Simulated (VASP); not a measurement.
# Li3Si2N3 (P-6m2) in VASP: single point with PBE

Aim: the single point of Li3Si2N3 with PBE.

Everything below comes from runs of VASP 6.6.1. Logs are shortened: lines on timing, memory, paths and dates and some standing lists are left out, and cuts for length are marked.

## Step 1: The cell of the first run

Symmetry: P-6m2, No. 187, hexagonal system. The conventional cell has a = 5.622 Å, b = 5.622 Å, c = 2.746 Å, α = 90.00°, β = 90.00°, γ = 120.00°. Li (site symmetry mm2) has 4 N at 2.27 Å and 4 Si at 2.28 to 2.82 Å and 4 Li at 2.47 to 2.75 Å within 3.0 Å. Within 2.4 Å of Si (site symmetry -6m2) lie 3 N at 1.79 Å and 6 Li at 2.28 Å. Si (site symmetry -6m2) has 6 N at 2.00 Å and 2 Si at 2.75 Å and 6 Li at 2.82 Å within 2.9 Å. Within 2.4 Å of N (site symmetry mm2) lie 3 Si at 1.79 to 2.00 Å and 4 Li at 2.27 Å.

The cell was generated, and may not be a known phase.

## Step 2: Single point, PBE

INCAR reads:

```
PREC     = Accurate       # precision mode
ENCUT    = 750            # plane-wave cutoff, eV
EDIFF    = 1E-6           # SCF threshold, eV
ISMEAR   = 0              # smearing method
SIGMA    = 0.2            # smearing width, eV
LREAL    = F              # projectors in reciprocal space
LASPH    = T              # aspherical terms in the spheres
NELM     = 120            # most SCF steps
ALGO     = Normal         # electronic algorithm
ISIF     = 2              # what is computed and relaxed
LWAVE    = F              # write WAVECAR
LCHARG   = T              # write CHGCAR
GGA      = PE             # functional
LELF     = T              # ELF
LVHAR    = T            
NBANDS   = 26             # bands
GGA_COMPAT= F
```

KPOINTS reads:

```
regular mesh
0
Gamma
  4 4 3
```

POSCAR reads:

```
Li3Si2N3
1.0
    5.6224248228      0.0000000000      0.0000000000
   -2.8112124114      4.8691627274      0.0000000000
    0.0000000000      0.0000000000      2.7460324827
Li Si N
3 2 3
Direct
    0.8538479839      0.1461520161      0.0000000000
    0.8538479839      0.7076959678      0.0000000000
    0.2923040322      0.1461520161      0.0000000000
    0.6666666667      0.3333333333      0.5000000000
    0.3333333333      0.6666666667      0.0000000000
    0.4831058710      0.5168941290      0.5000000000
    0.4831058710     -0.0337882580      0.5000000000
    1.0337882580      0.5168941290      0.5000000000
```

Potentials or basis: VASP PAW PBE potentials, release 64 (Li_sv, Si, N).

On the command line:

```sh
$ cat potpaw_PBE.64/Li_sv/POTCAR potpaw_PBE.64/Si/POTCAR potpaw_PBE.64/N/POTCAR > POTCAR
$ mpirun -np 1 vasp_std > vasp.out
```

OUTCAR:

```text
PREC = Accurate
   ENCUT = 750
   EDIFF = 1E-6
   ISMEAR = 0
   LREAL = F
   LASPH = T
   NELM = 120
   ISIF = 2
   GGA = PE

 ion  position               nearest neighbor table
   1  0.854  0.146  0.000-   4 2.28   4 2.28   2 2.47   3 2.47   5 2.82   5 2.82
   2  0.854  0.708  0.000-   4 2.28   4 2.28   1 2.47   3 2.47   5 2.82   5 2.82
   3  0.292  0.146  0.000-   4 2.28   4 2.28   2 2.47   1 2.47   5 2.82   5 2.82
   4  0.667  0.333  0.500-   7 1.79   8 1.79   6 1.79   1 2.28   1 2.28   2 2.28   2 2.28   3 2.28
                             3 2.28
   5  0.333  0.667  0.000-   7 2.00   7 2.00   8 2.00   8 2.00   6 2.00   6 2.00   3 2.82   2 2.82
                             1 2.82   1 2.82   3 2.82   2 2.82
   6  0.483  0.517  0.500-   4 1.79   5 2.00   5 2.00
   7  0.483  0.966  0.500-   4 1.79   5 2.00   5 2.00
   8  0.034  0.517  0.500-   4 1.79   5 2.00   5 2.00

  LATTYP: Found a hexagonal cell.
 ALAT       =     5.6224248228
 C/A-ratio  =     0.4884071498

  Lattice vectors:

 A1 = (   5.6224248228,   0.0000000000,   0.0000000000)
 A2 = (  -2.8112124114,   4.8691627274,   0.0000000000)
 A3 = (   0.0000000000,   0.0000000000,   2.7460324827)

Analysis of symmetry for initial positions (statically):
=====================================================================
 Subroutine PRICEL returns:
 Original cell was already a primitive cell.

 Routine SETGRP: Setting up the symmetry group for a
 hexagonal supercell.

 Subroutine GETGRP returns: Found 12 space group operations
 (whereof 12 operations were pure point group operations)
 out of a pool of 24 trial point group operations.

The static configuration has the point symmetry D_3h.

Analysis of symmetry for dynamics (positions and initial velocities):
=====================================================================
 Subroutine PRICEL returns:
 Original cell was already a primitive cell.

 Routine SETGRP: Setting up the symmetry group for a
 hexagonal supercell.

 Subroutine GETGRP returns: Found 12 space group operations
 (whereof 12 operations were pure point group operations)
 out of a pool of 24 trial point group operations.

The dynamic configuration has the point symmetry D_3h.

 Subroutine INISYM returns: Found 12 space group operations
 (whereof 12 operations are pure point group operations),
[... 91 lines left out ...]
   EDIFF  = 0.1E-05   stopping-criterion for ELM
   LREAL  =      F    real-space projection
   EDIFFG = 0.1E-04   stopping-criterion for IOM
   NSW    =      0    number of steps for IOM
   IBRION =     -1    ionic relax: 0-MD 1-quasi-New 2-CG
   NFREE  =      0    steps in history (QN), initial steepest desc. (CG)
   ISIF   =      2    stress and relaxation
   ISYM   =      2    0-nonsym 1-usesym 2-fastsym
   POTIM  = 0.5000    time-step for ionic-motion
   TEBEG  =    0.0;   TEEND  =   0.0 temperature during run
   PSTRESS=    0.0 pullay stress
   NELECT =      32.0000    total number of electrons
   NUPDOWN=      -1.0000    fix difference up-down
   EMIN   =  10.00;   EMAX   =-10.00  energy-range for DOS
   EFERMI =   0.00;   METHOD = LEGACY
   ISMEAR =     0;   SIGMA  =   0.20  broadening in eV -4-tet -1-fermi 0-gaus
   EFERMI_NEDOS =   21; number of points for ismear=-14 and -15
   IALGO  =     38    algorithm
   IMIX   =      4    mixing-type and parameters
     AMIX     =   0.40;   BMIX     =  1.00
     AMIX_MAG =   1.60;   BMIX_MAG =  1.00
  volume/ion in A,a.u.               =       9.40        63.41
  Fermi-wavevector in a.u.,A,eV,Ry     =   1.231488  2.327175 20.634098  1.516563
  Thomas-Fermi vector in A             =   2.366296
   LORBIT       =      0    0 simple, 1 ext, 2 COOP (PROOUT), +10 PAW based schemes
   GGA     = PE    functional components
   LHFCALC =     F    Hartree Fock is set to
   AEXX    =    0.0000 exact exchange contribution
   IVDW    =     0    specifies the selected vdW correction
   LEPSILON=     F    determine dielectric tensor
   LRPA    =     F    only Hartree local field effects (RPA)
 non-spin polarized calculation
 Gauss-broadening in eV      SIGMA  =   0.20
  energy-cutoff  :      750.00
  volume of cell :       75.18
 maximum number of plane-waves:      3528
   NGX = 25   NGY = 25   NGZ = 13

 number of electron      32.0000004 magnetization

 Free energy of the ion-electron system (eV)
  ---------------------------------------------------
  ext. energy  EPLUGINS =         0.00000000
  ---------------------------------------------------
  free energy    TOTEN  =       -42.48655267 eV

  energy without entropy =      -42.47006007  energy(sigma->0) =      -42.47830637

 E-fermi :   6.9578     XC(G=0): -10.6535

 val. band max:        6.8357206668   @ k =   0.5000   0.0000   0.0000
 cond. band min:       7.1782937858   @ k =   0.2500   0.0000   0.0000
 fundamental gap:      0.3425731190
 Fermi energy:         6.9578351997

 k-point     1 :       0.0000    0.0000    0.0000
  band No.  band energies     occupation
      1     -39.4487      2.00000
      2     -39.3983      2.00000
      3     -39.3983      2.00000
      4     -10.8701      2.00000
      5      -8.1931      2.00000
      6      -8.1931      2.00000
[... 221 lines left out ...]
     25      14.5958      0.00000
     26      15.3110      0.00000

------------------------ aborting loop because EDIFF is reached ----------------------------------------

  FORCE on cell =-STRESS in cart. coord.  units (eV):
  Direction    XX          YY          ZZ          XY          YZ          ZX
  --------------------------------------------------------------------------------------
  -------------------------------------------------------------------------------------
  Total       -0.1969916     -0.1969916      0.0368807      0.0000000     -0.0000000      0.0000000
  in kB       -4.1983117     -4.1983117      0.7860075      0.0000000     -0.0000000      0.0000000
  external PRESSURE =      -2.5368720 kB  Pullay stress =       0.0000000 kB

 VOLUME and BASIS-vectors are now :
 -----------------------------------------------------------------------------
  energy-cutoff  :      750.00
  volume of cell :       75.18
      direct lattice vectors                 reciprocal lattice vectors
     5.622424823  0.000000000  0.000000000     0.177859203  0.102687059  0.000000000
    -2.811212411  4.869162727  0.000000000     0.000000000  0.205374118  0.000000000
     0.000000000  0.000000000  2.746032483     0.000000000  0.000000000  0.364161752

 POSITION                                       TOTAL-FORCE (eV/Angst)
 -----------------------------------------------------------------------------------
      4.38983      0.71164      0.00000         0.013916     -0.008035     -0.000000
      2.81121      3.44589      0.00000        -0.000000      0.016069      0.000000
      1.23259      0.71164      0.00000        -0.013916     -0.008035     -0.000000
      2.81121      1.62305      1.37302        -0.000000      0.000000      0.000000
     -0.00000      3.24611      0.00000        -0.000000      0.000000      0.000000
      1.26313      2.51684      1.37302        -0.019253      0.011116      0.000000
      0.00000      4.70464      1.37302        -0.000000     -0.022232      0.000000
     -1.26313      2.51684      1.37302         0.019253      0.011116      0.000000
 -----------------------------------------------------------------------------------
    total drift:                                0.000002     -0.000001     -0.000000

  FREE ENERGIE OF THE ION-ELECTRON SYSTEM (eV)
  ---------------------------------------------------
  free  energy   TOTEN  =       -42.4865526720 eV

  energy  without entropy=      -42.4700600724  energy(sigma->0) =      -42.47830637
```

OSZICAR:

```text
N       E                     dE             d eps       ncg     rms          rms(c)
DAV:   1     0.222565911365E+03    0.22257E+03   -0.17643E+04   416   0.164E+03
DAV:   2    -0.215465632691E+02   -0.24411E+03   -0.22317E+03   492   0.390E+02
DAV:   3    -0.460157126009E+02   -0.24469E+02   -0.24077E+02   696   0.111E+02
DAV:   4    -0.476213601993E+02   -0.16056E+01   -0.15891E+01   600   0.251E+01
DAV:   5    -0.476841227876E+02   -0.62763E-01   -0.62746E-01   598   0.404E+00    0.145E+01
DAV:   6    -0.424485865330E+02    0.52355E+01   -0.14521E+01   524   0.226E+01    0.625E+00
DAV:   7    -0.425078698646E+02   -0.59283E-01   -0.14263E+00   548   0.655E+00    0.346E+00
DAV:   8    -0.424902232203E+02    0.17647E-01   -0.16608E-01   602   0.265E+00    0.103E+00
DAV:   9    -0.424859345838E+02    0.42886E-02   -0.15601E-02   536   0.728E-01    0.258E-01
DAV:  10    -0.424864720339E+02   -0.53745E-03   -0.26949E-03   594   0.307E-01    0.175E-01
DAV:  11    -0.424865450340E+02   -0.73000E-04   -0.24606E-04   502   0.105E-01    0.341E-02
DAV:  12    -0.424865526063E+02   -0.75723E-05   -0.24434E-05   564   0.355E-02    0.132E-02
DAV:  13    -0.424865526720E+02   -0.65685E-07   -0.11071E-06   358   0.715E-03
   1 F= -.42486553E+02 E0= -.42478306E+02  d E =-.164926E-01
```

stdout:

```text
POSCAR found type information on POSCAR LiSiN
 POSCAR found :  3 types and       8 ions
 scaLAPACK will be used
 LDA part: xc-table for (Slater+PW92), standard interpolation
 POSCAR, INCAR and KPOINTS ok, starting setup
 FFT: planning ... GRIDC
 FFT: planning ... GRID_SOFT
 FFT: planning ... GRID
 WAVECAR not read
 entering main loop
```

It took 30 s on 1 thread of Intel Xeon (Emerald Rapids), shared host; peak memory 0.24 GiB.

Results:

```yaml
Free_energy: -42.4866 eV
Pressure: -0.3 GPa
Largest_force: 0.022 eV/Å
Band_gap_on_the_k_mesh: zero (bands 16 and 17 overlap by 0.57 eV)
```

Forces on the atoms (eV/Å):
```
Li   0.014 -0.008  0.000
Li   0.000  0.016  0.000
Li  -0.014 -0.008  0.000
Si   0.000  0.000  0.000
Si   0.000  0.000  0.000
N   -0.019  0.011  0.000
N    0.000 -0.022  0.000
N    0.019  0.011  0.000
```

Stress tensor (GPa, compression positive):
```
-0.42  0.00  0.00
 0.00 -0.42  0.00
 0.00  0.00  0.08
```

Levels at points of the mesh, in eV from the Fermi level:
| k point | band 12 | band 13 | band 14 | band 15 | band 16 | band 17 | band 18 | band 19 | band 20 | band 21 |
| --- | --- | --- | --- | --- | --- | --- | --- | --- | --- | --- |
| (0.00, 0.00, 0.00) | -2.62 | -1.68 | -1.31 | -0.93 | -0.93 | -0.69 | 3.53 | 3.53 | 4.67 | 6.64 |
| (0.50, 0.00, 0.00) | -2.30 | -2.01 | -1.42 | -0.94 | -0.12 | 0.62 | 2.73 | 5.32 | 5.53 | 5.67 |

Caveat: the k points lie up to 0.76 Å⁻¹ apart, too coarse for converged energies and pressures of a metal.

The gap in the log of VASP goes by the Fermi energy; the results here count the filled bands.